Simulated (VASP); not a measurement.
## TaMn2N3: single point with PBE

Crystal: TaMn2N3.

```
CELL_PARAMETERS angstrom
5.78572 0.00000 0.00000
-2.89286 5.01058 0.00000
0.00000 0.00000 2.67467
ATOMIC_POSITIONS crystal
Ta 0.00000 0.00000 0.50000
Mn 0.33333 0.66667 0.50000
Mn 0.66667 0.33333 0.50000
N 0.50000 0.00000 0.50000
N 0.00000 0.50000 0.50000
N 0.50000 0.50000 0.50000
```

The cell was generated, and may not be a known phase.

```
Program                : VASP 6.6.1
Task                   : single point
Functional             : PBE
Potentials or basis    : VASP PAW PBE potentials, release 64 (Ta_sv_GW, Mn_sv, N)
Cutoff                 : 700 eV
k mesh                 : 3 × 3 × 6
Occupations            : gaussian, width 0.1 eV
Spin                   : collinear spin
Starting moments       : [0.19, 0.0, 0.0, 0.0, 0.0, 0.0] μB
Dipole correction      : no
Further INCAR settings : ALGO = Normal; EDIFF = 1e-06; NBANDS = 42
```

```yaml
Pressure: -0.4 GPa
Band_gap_on_the_k_mesh: zero (filled and empty bands overlap)
Net_moment: 0.00 μB per cell
Valence_electrons_inside_the_program's_atomic_spheres: Ta 11.40; Mn 13.27; N 3.69
```

Stress tensor (GPa, compression positive):
```
-0.28  0.00  0.00
 0.00 -0.28  0.00
 0.00  0.00 -0.56
```

Levels at points of the mesh, in eV from the Fermi level:
Spin up:
```
           k point  band 27  band 28  band 29  band 30  band 31  band 32
(0.00, 0.00, 0.00)    -1.95    -1.95    -0.75    -0.36    -0.36    -0.27
(0.00, 0.00, 0.50)    -1.13    -1.13    -1.05    -1.05     1.23     1.66
```
Spin down:
| k point | band 27 | band 28 | band 29 | band 30 | band 31 | band 32 |
| --- | --- | --- | --- | --- | --- | --- |
| (0.00, 0.00, 0.00) | -1.95 | -1.95 | -0.75 | -0.36 | -0.36 | -0.27 |
| (0.00, 0.00, 0.50) | -1.13 | -1.13 | -1.05 | -1.05 | 1.23 | 1.66 |

Run time: 3.9 min on 1 thread of Intel(R) Xeon(R) 6975P-C (Granite Rapids) (shared host), peak memory 0.34 GiB.

Caveat: the k points lie up to 0.42 Å⁻¹ apart, too coarse for converged energies and pressures of a metal; spin-orbit coupling is left out, which moves the levels of the heavy elements. With open d or f shells a metallic result of PBE can be an artefact of self-interaction; +U or a hybrid may open a gap.
